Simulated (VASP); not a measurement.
# WS2 in VASP: further runs, part 2 of 2

VASP 6.6.1. Earlier steps stand in the parts before.

### 5 Single point, PBEsol (biaxial strain in the a-b plane: +3.0 %, then relaxed in part)

Contents of INCAR:

```
SYSTEM = WS2
PREC = Accurate
ENCUT = 520
EDIFF = 1E-7
ISMEAR = 0
SIGMA = 0.02
LREAL = .False.
LASPH = .True.
NELM = 100
ALGO = Normal
ISIF = 2
LWAVE = .False.
LCHARG = .True.
GGA = PS
LELF = .True.
LVHAR = .True.
NBANDS = 49
```

Contents of KPOINTS:

```
regular mesh
0
Gamma
  12 12 1
  0 0 0
```

Contents of POSCAR:

```
WS2
1.0
    3.2403181907      0.0000000000      0.0000000000
   -1.6201590954      2.8061978695      0.0000000000
    0.0000000000      0.0000000000     27.8867142031
W S
3 6
Direct
    0.6666666667      0.3333333333      0.6597259989
    0.3333333333      0.6666666667      0.8847111706
    0.3333333333      0.6666666667      0.4347408272
    0.6666666667      0.3333333333      0.9396996529
    0.6666666667      0.3333333333      0.4897691299
    0.3333333333      0.6666666667      0.7147478192
    0.6666666667      0.3333333333      0.8296828679
    0.6666666667      0.3333333333      0.3797523449
    0.3333333333      0.6666666667      0.6047041786
```

Potentials or basis: VASP PAW PBE potentials, release 64 (W_sv, S).

Run with:

```bash
$ cat potpaw_PBE.64/W_sv/POTCAR potpaw_PBE.64/S/POTCAR > POTCAR
$ mpirun -np 1 vasp_std > vasp.out
```

OUTCAR:

```text
SYSTEM = WS2
   PREC = Accurate
   ENCUT = 520
   EDIFF = 1E-7
   ISMEAR = 0
   LREAL = .False.
   LASPH = .True.
   NELM = 100
   ISIF = 2
   GGA = PS

 ion  position               nearest neighbor table
   1  0.667  0.333  0.660-   6 2.42   9 2.42   6 2.42   9 2.42   6 2.42   9 2.42
   2  0.333  0.667  0.885-   4 2.42   4 2.42   4 2.42   7 2.42   7 2.42   7 2.42
   3  0.333  0.667  0.435-   8 2.42   8 2.42   8 2.42   5 2.42   5 2.42   5 2.42
   4  0.667  0.333  0.940-   2 2.42   2 2.42   2 2.42
   5  0.667  0.333  0.490-   3 2.42   3 2.42   3 2.42
   6  0.333  0.667  0.715-   1 2.42   1 2.42   1 2.42
   7  0.667  0.333  0.830-   2 2.42   2 2.42   2 2.42
   8  0.667  0.333  0.380-   3 2.42   3 2.42   3 2.42
   9  0.333  0.667  0.605-   1 2.42   1 2.42   1 2.42

  LATTYP: Found a hexagonal cell.
 ALAT       =     3.2403181907
 C/A-ratio  =     8.6061653708

  Lattice vectors:

 A1 = (   3.2403181907,   0.0000000000,   0.0000000000)
 A2 = (  -1.6201590954,   2.8061978695,   0.0000000000)
 A3 = (   0.0000000000,   0.0000000000,  27.8867142031)

Analysis of symmetry for initial positions (statically):
=====================================================================
 Subroutine PRICEL returns:
 Original cell was already a primitive cell.

 Routine SETGRP: Setting up the symmetry group for a
 hexagonal supercell.

 Subroutine GETGRP returns: Found 12 space group operations
 (whereof  6 operations were pure point group operations)
 out of a pool of 24 trial point group operations.

The static configuration has the point symmetry C_3v.
 The point group associated with its full space group is D_3h.

Analysis of symmetry for dynamics (positions and initial velocities):
=====================================================================
 Subroutine PRICEL returns:
 Original cell was already a primitive cell.

 Routine SETGRP: Setting up the symmetry group for a
 hexagonal supercell.

 Subroutine GETGRP returns: Found 12 space group operations
 (whereof  6 operations were pure point group operations)
 out of a pool of 24 trial point group operations.

The dynamic configuration has the point symmetry C_3v.
 The point group associated with its full space group is D_3h.

 Subroutine INISYM returns: Found 12 space group operations
 (whereof  6 operations are pure point group operations),
 and found     1 'primitive' translations

----------------------------------------------------------------------------------------

                                     Primitive cell

  volume of cell :     253.5732

  direct lattice vectors                    reciprocal lattice vectors
     3.240318191  0.000000000  0.000000000     0.308611667  0.178177029  0.000000000
    -1.620159095  2.806197870  0.000000000     0.000000000  0.356354059  0.000000000
     0.000000000  0.000000000 27.886714203     0.000000000  0.000000000  0.035859370

  length of vectors
     3.240318191  3.240318191 27.886714203     0.356354059  0.356354059  0.035859370

  position of ions in fractional coordinates (direct lattice)
     0.666666667  0.333333333  0.659725999
     0.333333333  0.666666667  0.884711171
     0.333333333  0.666666667  0.434740827
     0.666666667  0.333333333  0.939699653
     0.666666667  0.333333333  0.489769130
     0.333333333  0.666666667  0.714747819
     0.666666667  0.333333333  0.829682868
[... 61 lines left out ...]
  0.333333  0.333333  0.000000      2.000000
   k-points           NKPTS =     19   k-points in BZ     NKDIM =     19   number of bands    NBANDS=     49
   number of dos      NEDOS =    301   number of ions     NIONS =      9
   total plane-waves  NPLWV = 120960
   dimension x,y,z NGX =    24 NGY =   24 NGZ =  210
   dimension x,y,z NGXF=    48 NGYF=   48 NGZF=  420
   ions per type =               3   6
   NGX,Y,Z   is equivalent  to a cutoff of  12.31, 12.31, 12.52 a.u.
   NGXF,Y,Z  is equivalent  to a cutoff of  24.63, 24.63, 25.04 a.u.
 SYSTEM =  WS2
   PREC   = accura    normal or accurate (medium, high low for compatibility)
   ISTART =      0    job   : 0-new  1-cont  2-samecut
   ICHARG =      2    charge: 1-file 2-atom 10-const
   ISPIN  =      1    spin polarized calculation?
   LNONCOLLINEAR =      F non collinear calculations
   LSORBIT =      F    spin-orbit coupling
   LASPH  =      T    aspherical Exc in radial PAW
   ENCUT  =  520.0 eV  38.22 Ry    6.18 a.u.   6.02  6.02 51.85*2*pi/ulx,y,z
   NELM   =    100;   NELMIN=  2; NELMDL= -5     # of ELM steps
   EDIFF  = 0.1E-06   stopping-criterion for ELM
   LREAL  =      F    real-space projection
   EDIFFG = 0.1E-05   stopping-criterion for IOM
   NSW    =      0    number of steps for IOM
   IBRION =     -1    ionic relax: 0-MD 1-quasi-New 2-CG
   NFREE  =      0    steps in history (QN), initial steepest desc. (CG)
   ISIF   =      2    stress and relaxation
   ISYM   =      2    0-nonsym 1-usesym 2-fastsym
   POTIM  = 0.5000    time-step for ionic-motion
   TEBEG  =    0.0;   TEEND  =   0.0 temperature during run
   PSTRESS=    0.0 pullay stress
   NELECT =      78.0000    total number of electrons
   NUPDOWN=      -1.0000    fix difference up-down
   EMIN   =  10.00;   EMAX   =-10.00  energy-range for DOS
   EFERMI =   0.00;   METHOD = LEGACY
   ISMEAR =     0;   SIGMA  =   0.02  broadening in eV -4-tet -1-fermi 0-gaus
   EFERMI_NEDOS =   21; number of points for ismear=-14 and -15
   IALGO  =     38    algorithm
   IMIX   =      4    mixing-type and parameters
     AMIX     =   0.40;   BMIX     =  1.00
     AMIX_MAG =   1.60;   BMIX_MAG =  1.00
  volume/ion in A,a.u.               =      28.17       190.13
  Fermi-wavevector in a.u.,A,eV,Ry     =   1.105109  2.088354 16.616343  1.221267
  Thomas-Fermi vector in A             =   2.241592
   LORBIT       =      0    0 simple, 1 ext, 2 COOP (PROOUT), +10 PAW based schemes
   GGA     = PS    functional components
   LHFCALC =     F    Hartree Fock is set to
   AEXX    =    0.0000 exact exchange contribution
   IVDW    =     0    specifies the selected vdW correction
   LEPSILON=     F    determine dielectric tensor
   LRPA    =     F    only Hartree local field effects (RPA)
 non-spin polarized calculation
 Gauss-broadening in eV      SIGMA  =   0.02
  energy-cutoff  :      520.00
  volume of cell :      253.57
 maximum number of plane-waves:      6906
   NGX = 13   NGY = 13   NGZ =103

 number of electron      78.0000017 magnetization

 Free energy of the ion-electron system (eV)
  ---------------------------------------------------
  ext. energy  EPLUGINS =         0.00000000
  ---------------------------------------------------
  free energy    TOTEN  =       -75.55501454 eV

  energy without entropy =      -75.55501454  energy(sigma->0) =      -75.55501454

 E-fermi :   2.9317     XC(G=0):  -7.5247

 val. band max:        2.7724296055   @ k =   0.0000   0.0000   0.0000
 cond. band min:       3.6057981042   @ k =   0.3333   0.3333   0.0000
 fundamental gap:      0.8333684988
 Fermi energy:         2.9317414597

 k-point     1 :       0.0000    0.0000    0.0000
  band No.  band energies     occupation
      1     -71.9216      2.00000
      2     -71.9202      2.00000
      3     -71.9202      2.00000
      4     -36.1280      2.00000
      5     -36.1266      2.00000
      6     -36.1266      2.00000
[... 977 lines left out ...]
     48       6.0683      0.00000
     49       7.3232      0.00000

------------------------ aborting loop because EDIFF is reached ----------------------------------------

  FORCE on cell =-STRESS in cart. coord.  units (eV):
  Direction    XX          YY          ZZ          XY          YZ          ZX
  --------------------------------------------------------------------------------------
  -------------------------------------------------------------------------------------
  Total       -8.3409696     -8.3409696      0.1211092      0.0000000      0.0000000     -0.0000000
  in kB      -52.7016028    -52.7016028      0.7652165      0.0000000      0.0000000     -0.0000000
  external PRESSURE =     -34.8793297 kB  Pullay stress =       0.0000000 kB

 VOLUME and BASIS-vectors are now :
 -----------------------------------------------------------------------------
  energy-cutoff  :      520.00
  volume of cell :      253.57
      direct lattice vectors                 reciprocal lattice vectors
     3.240318191  0.000000000  0.000000000     0.308611667  0.178177029  0.000000000
    -1.620159095  2.806197870  0.000000000     0.000000000  0.356354059  0.000000000
     0.000000000  0.000000000 27.886714203     0.000000000  0.000000000  0.035859370

 POSITION                                       TOTAL-FORCE (eV/Angst)
 -----------------------------------------------------------------------------------
      1.62016      0.93540     18.39759        -0.000000     -0.000000      0.000000
     -0.00000      1.87080     24.67169        -0.000000     -0.000000      0.000791
     -0.00000      1.87080     12.12349         0.000000     -0.000000     -0.000791
      1.62016      0.93540     26.20514         0.000000      0.000000      0.020782
      1.62016      0.93540     13.65805        -0.000000      0.000000      0.019680
     -0.00000      1.87080     19.93197         0.000000     -0.000000      0.020014
      1.62016      0.93540     23.13713        -0.000000      0.000000     -0.019680
      1.62016      0.93540     10.59005         0.000000      0.000000     -0.020782
     -0.00000      1.87080     16.86321         0.000000     -0.000000     -0.020014
 -----------------------------------------------------------------------------------
    total drift:                               -0.000000      0.000000     -0.000008

  FREE ENERGIE OF THE ION-ELECTRON SYSTEM (eV)
  ---------------------------------------------------
  free  energy   TOTEN  =       -75.5550145355 eV

  energy  without entropy=      -75.5550145355  energy(sigma->0) =      -75.55501454
```

Run time: 6.7 min. Hardware: 1 thread of Intel Xeon Platinum 8488C (Sapphire Rapids), shared host; peak memory 0.43 GiB.

Results:

* Free energy: -75.5550 eV
* Largest force: 0.021 eV/Å
* Band gap on the k mesh: 0.83 eV (least direct gap 1.51 eV)

Forces on the atoms (eV/Å):
```
W    0.000  0.000  0.000
W    0.000  0.000  0.001
W    0.000  0.000 -0.001
S    0.000  0.000  0.021
S    0.000  0.000  0.020
S    0.000  0.000  0.020
S    0.000  0.000 -0.020
S    0.000  0.000 -0.021
S    0.000  0.000 -0.020
```

Levels at points of the mesh, in eV from the valence-band top:
```csv
k point,band 35,band 36,band 37,band 38,band 39,band 40,band 41,band 42,band 43,band 44
"(0.00, 0.00, 0.00)",-2.46,-1.84,-0.69,-0.29,0.00,2.08,2.08,2.09,2.09,2.09
"(0.50, 0.00, 0.00)",-2.12,-2.08,-1.62,-1.55,-1.50,1.90,1.91,1.93,2.35,2.40
```

Caveat: the cell differs from its parent crystal (biaxial strain in the a-b plane: +3.0 %, then relaxed in part); there is no dipole correction, which matters where the two faces differ; the PAW data sets were made with another functional, which shifts forces and pressure a little; spin-orbit coupling is left out, which moves the levels of the heavy elements.

### 6 Overview

| cell | gap on the mesh (eV) | largest force (eV/Å) |
| --- | --- | --- |
| a = 3.146, b = 3.146, c = 28.351 Å, angles 90.0, 90.0, 120.0°, 9 atoms, atomic positions A | 1.34 | 0.02 |
| a = 3.193, b = 3.193, c = 28.123 Å, angles 90.0, 90.0, 120.0°, 9 atoms, atomic positions B | 1.16 | 0.02 |
| a = 3.240, b = 3.240, c = 27.840 Å, angles 90.0, 90.0, 120.0°, 9 atoms, atomic positions B | 0.82 | 0.01 |
| a = 3.240, b = 3.240, c = 27.887 Å, angles 90.0, 90.0, 120.0°, 9 atoms, atomic positions C | 0.83 | 0.02 |

Alike in all rows: task single point; level PBEsol; potentials or basis VASP PAW PBE potentials, release 64 (W_sv, S); no spin polarisation; k mesh 12 × 12 × 1; cutoff (eV) 520; smearing gaussian 0.02 eV.

Caveats: there is no dipole correction, which matters where the two faces differ; the PAW data sets were made with another functional, which shifts forces and pressure a little; spin-orbit coupling is left out, which moves the levels of the heavy elements.

Absolute energies hang on the potentials; compare differences alone.
